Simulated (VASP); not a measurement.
# TaSi2 (P6_422) in VASP: electric field gradients with PBE

Aim: the electric field gradients of TaSi2 with PBE.

All numbers are computed with VASP 6.6.1; they aren't measurements. Logs are shortened: lines on timing, memory, paths and dates and some standing lists are left out, and cuts for length are marked.

## Step 1: The cell of the first run

The structure is hexagonal, space group P6_422 (No. 181). Conventional cell: a = 4.784 Å, b = 4.784 Å, c = 6.570 Å, α = 90.00°, β = 90.00°, γ = 120.00°. Within 3.4 Å of Ta (site symmetry 222) lie 10 Si at 2.61 to 2.83 Å and 4 Ta at 3.24 Å. Si (site symmetry 2) has 9 Si at 2.56 to 3.33 Å and 5 Ta at 2.61 to 2.83 Å within 3.4 Å.

## Step 2: Electric field gradients, PBE

Input file INCAR:

```
PREC = Accurate
ENCUT = 400
EDIFF = 1E-8
ISMEAR = -1
SIGMA = 0.05
LREAL = False
LASPH = True
NELM = 120
ALGO = Normal
ISIF = 2
LWAVE = False
LCHARG = False
GGA = PE
LEFG = True
NBANDS = 38
GGA_COMPAT = False
```

Input file KPOINTS:

```
Automatic mesh
0
Gamma
  11 11 7
```

Input file POSCAR:

```
TaSi2
1.0
    4.7839004637      0.0000000000      0.0000000000
   -2.3919502318      4.1429793307      0.0000000000
    0.0000000000      0.0000000000      6.5700000000
Ta Si
3 6
Direct
    0.5000000000      0.0000000000      0.0000000000
    0.5000000000      0.5000000000      0.6666666667
    0.0000000000      0.5000000000      0.3333333333
    0.1589700000      0.3179400000      0.0000000000
    0.8410300000      0.1589700000      0.6666666667
    0.6820600000      0.8410300000      0.3333333333
    0.8410300000      0.6820600000      0.0000000000
    0.1589700000      0.8410300000      0.6666666667
    0.3179400000      0.1589700000      0.3333333333
```

Potentials or basis: VASP PAW PBE potentials, release 64 (Ta_pv, Si).

On the command line:

```bash
cat potpaw_PBE.64/Ta_pv/POTCAR potpaw_PBE.64/Si/POTCAR > POTCAR
mpirun -np 1 vasp_std > vasp.out
```

OUTCAR:

```text
PREC = Accurate
   ENCUT = 400
   EDIFF = 1E-8
   ISMEAR = -1
   LREAL = False
   LASPH = True
   NELM = 120
   ISIF = 2
   GGA = PE

 ion  position               nearest neighbor table
   1  0.500  0.000  0.000-   6 2.61   9 2.61   8 2.61   5 2.61   4 2.73   7 2.73   4 2.73   7 2.73
                             4 2.83   7 2.83   2 3.24   2 3.24   3 3.24   3 3.24
   2  0.500  0.500  0.667-   4 2.61   7 2.61   6 2.61   9 2.61   5 2.73   8 2.73   8 2.73   5 2.73
                             8 2.83   5 2.83   1 3.24   1 3.24   3 3.24   3 3.24
   3  0.000  0.500  0.333-   4 2.61   7 2.61   5 2.61   8 2.61   9 2.73   6 2.73   9 2.73   6 2.73
                             6 2.83   9 2.83   1 3.24   1 3.24   2 3.24   2 3.24
   4  0.159  0.318  0.000-   9 2.56   5 2.56   3 2.61   2 2.61   7 2.63   1 2.73   1 2.73   1 2.83
                             7 2.83   7 2.83
   5  0.841  0.159  0.667-   4 2.56   6 2.56   1 2.61   3 2.61   8 2.63   2 2.73   2 2.73   2 2.83
                             8 2.83   8 2.83
   6  0.682  0.841  0.333-   7 2.56   5 2.56   1 2.61   2 2.61   9 2.63   3 2.73   3 2.73   3 2.83
                             9 2.83   9 2.83
   7  0.841  0.682  0.000-   6 2.56   8 2.56   3 2.61   2 2.61   4 2.63   1 2.73   1 2.73   1 2.83
                             4 2.83   4 2.83
   8  0.159  0.841  0.667-   7 2.56   9 2.56   1 2.61   3 2.61   5 2.63   2 2.73   2 2.73   2 2.83
                             5 2.83   5 2.83
   9  0.318  0.159  0.333-   4 2.56   8 2.56   1 2.61   2 2.61   6 2.63   3 2.73   3 2.73   3 2.83
                             6 2.83   6 2.83

  LATTYP: Found a hexagonal cell.
 ALAT       =     4.7839004637
 C/A-ratio  =     1.3733563334

  Lattice vectors:

 A1 = (   4.7839004637,   0.0000000000,   0.0000000000)
 A2 = (  -2.3919502318,   4.1429793307,   0.0000000000)
 A3 = (   0.0000000000,   0.0000000000,   6.5700000000)

Analysis of symmetry for initial positions (statically):
=====================================================================
 Subroutine PRICEL returns:
 Original cell was already a primitive cell.

 Routine SETGRP: Setting up the symmetry group for a
 hexagonal supercell.

 Subroutine GETGRP returns: Found 12 space group operations
 (whereof  4 operations were pure point group operations)
 out of a pool of 24 trial point group operations.

The static configuration has the point symmetry D_2 .
 The point group associated with its full space group is D_6 .

Analysis of symmetry for dynamics (positions and initial velocities):
=====================================================================
 Subroutine PRICEL returns:
 Original cell was already a primitive cell.

 Routine SETGRP: Setting up the symmetry group for a
[... 1170 lines left out ...]
  external PRESSURE =      25.7397898 kB  Pullay stress =       0.0000000 kB

 VOLUME and BASIS-vectors are now :
 -----------------------------------------------------------------------------
  energy-cutoff  :      400.00
  volume of cell :      130.21
      direct lattice vectors                 reciprocal lattice vectors
     4.783900464  0.000000000  0.000000000     0.209034450  0.120686096  0.000000000
    -2.391950232  4.142979331  0.000000000     0.000000000  0.241372191  0.000000000
     0.000000000  0.000000000  6.570000000     0.000000000  0.000000000  0.152207002

 POSITION                                       TOTAL-FORCE (eV/Angst)
 -----------------------------------------------------------------------------------
      2.39195      0.00000      0.00000        -0.000000     -0.000000     -0.000000
      1.19598      2.07149      4.38000         0.000000     -0.000000      0.000000
     -1.19598      2.07149      2.19000        -0.000000     -0.000000     -0.000000
      0.00000      1.31722      0.00000        -0.000000     -0.001814     -0.000000
      3.64316      0.65861      4.38000         0.001571     -0.000907      0.000000
      1.25121      3.48437      2.19000         0.001571      0.000907     -0.000000
      2.39195      2.82576      0.00000         0.000000      0.001814      0.000000
     -1.25121      3.48437      4.38000        -0.001571      0.000907     -0.000000
      1.14074      0.65861      2.19000        -0.001571     -0.000907     -0.000000
 -----------------------------------------------------------------------------------
    total drift:                                0.000000     -0.000000     -0.000000

  FREE ENERGIE OF THE ION-ELECTRON SYSTEM (eV)
  ---------------------------------------------------
  free  energy   TOTEN  =       -72.2569439875 eV

  energy  without entropy=      -72.2300886874  energy(sigma->0) =      -72.24351634

 Electric field gradients (V/A^2)
---------------------------------------------------------------------
 ion       V_xx      V_yy      V_zz      V_xy      V_xz      V_yz
---------------------------------------------------------------------
   1     -46.519    55.582    -9.063     0.001    -0.000     0.000
   2      30.056   -20.993    -9.063   -44.210    -0.000     0.000
   3      30.056   -20.993    -9.063    44.212    -0.000     0.000
   4       2.378     7.493    -9.871     0.000    23.869     0.000
   5       6.214     3.657    -9.871    -2.215    11.935    20.672
   6       6.214     3.657    -9.871     2.215   -11.935    20.672
   7       2.378     7.493    -9.871     0.000   -23.869    -0.000
   8       6.214     3.657    -9.871    -2.215   -11.935   -20.672
   9       6.214     3.657    -9.871     2.215    11.935   -20.672
---------------------------------------------------------------------

 Electric field gradients after diagonalization (V/A^2)
 (convention: |V_zz| > |V_xx| > |V_yy|)
----------------------------------------------------------------------
 ion       V_xx      V_yy      V_zz     asymmetry (V_yy - V_xx)/ V_zz
----------------------------------------------------------------------
   1     -46.519    -9.063    55.582       0.674
   2     -46.517    -9.063    55.580       0.674
   3     -46.519    -9.063    55.582       0.674
   4      20.896     7.493   -28.389       0.472
   5      20.896     7.493   -28.389       0.472
   6      20.896     7.493   -28.389       0.472
   7      20.896     7.493   -28.389       0.472
   8      20.896     7.493   -28.389       0.472
   9      20.896     7.493   -28.389       0.472
----------------------------------------------------------------------

           NMR quadrupolar parameters

 Cq : quadrupolar parameter    Cq=e*Q*V_zz/h
 eta: asymmetry parameters     (V_yy - V_xx)/ V_zz
 Q  : nuclear electric quadrupole moment in mb (millibarn)
----------------------------------------------------------------------
 ion       Cq(MHz)       eta       Q (mb)
----------------------------------------------------------------------
   1       0.134       0.674       1.000
   2       0.134       0.674       1.000
   3       0.134       0.674       1.000
   4      -0.069       0.472       1.000
   5      -0.069       0.472       1.000
   6      -0.069       0.472       1.000
   7      -0.069       0.472       1.000
   8      -0.069       0.472       1.000
   9      -0.069       0.472       1.000
----------------------------------------------------------------------
```

OSZICAR:

```text
N       E                     dE             d eps       ncg     rms          rms(c)
DAV:   1     0.334541520945E+03    0.33454E+03   -0.24185E+04  4904   0.115E+03
DAV:   2    -0.583905981781E+02   -0.39293E+03   -0.38238E+03  5660   0.321E+02
DAV:   3    -0.743126155094E+02   -0.15922E+02   -0.15605E+02  6202   0.591E+01
DAV:   4    -0.745784827608E+02   -0.26587E+00   -0.26439E+00  6144   0.774E+00
DAV:   5    -0.745824737003E+02   -0.39909E-02   -0.39881E-02  6026   0.970E-01    0.317E+01
DAV:   6    -0.724951584541E+02    0.20873E+01   -0.81670E+00  6234   0.130E+01    0.145E+01
DAV:   7    -0.722820465545E+02    0.21311E+00   -0.54749E-01  6072   0.368E+00    0.448E+00
DAV:   8    -0.722575590780E+02    0.24487E-01   -0.46145E-02  6306   0.103E+00    0.509E-01
DAV:   9    -0.722569853997E+02    0.57368E-03   -0.29335E-03  6344   0.278E-01    0.256E-01
DAV:  10    -0.722569629621E+02    0.22438E-04   -0.44224E-04  6028   0.124E-01    0.512E-02
DAV:  11    -0.722569467883E+02    0.16174E-04   -0.37979E-05  6152   0.321E-02    0.109E-02
DAV:  12    -0.722569449456E+02    0.18426E-05   -0.37974E-06  6272   0.979E-03    0.332E-03
DAV:  13    -0.722569441707E+02    0.77494E-06   -0.35606E-07  6176   0.267E-03    0.138E-03
DAV:  14    -0.722569439923E+02    0.17835E-06   -0.36319E-08  4920   0.989E-04    0.398E-04
DAV:  15    -0.722569439875E+02    0.48176E-08   -0.24170E-09  3600   0.276E-04
   1 F= -.72256944E+02 E0= -.72243516E+02  d E =-.268553E-01
```

Run time: 5.6 min. Hardware: 1 thread of Oxide Virtual Turin-like, shared host; peak memory 0.28 GiB.

Results:

| Property | Result |
| --- | --- |
| Free energy | -72.2569 eV |
| Pressure | 2.6 GPa |
| Band gap on the k mesh | zero (an odd number of electrons rules out a gap without spin polarisation) |
| Largest electric field gradient by atom | Ta +55.6; Si -28.4 V/Å² |

Electric field gradients, principal values (V/Å²):
| atom | least | middle | greatest (by size) |
| --- | --- | --- | --- |
| 1 Ta | -9.063 | -46.519 | 55.582 |
| 2 Ta | -9.063 | -46.517 | 55.580 |
| 3 Ta | -9.063 | -46.519 | 55.582 |
| 4 Si | 7.493 | 20.896 | -28.389 |
| 5 Si | 7.493 | 20.896 | -28.389 |
| 6 Si | 7.493 | 20.896 | -28.389 |
| 7 Si | 7.493 | 20.896 | -28.389 |
| 8 Si | 7.493 | 20.896 | -28.389 |
| 9 Si | 7.493 | 20.896 | -28.389 |

Caveat: without QUAD_EFG the Cq values of the log hold for a quadrupole moment of 1 mb, not for the nuclei; spin-orbit coupling is left out, which moves the levels of the heavy elements; an odd number of electrons without spin polarisation forces a metal; a magnetic or distorted state may lie lower.
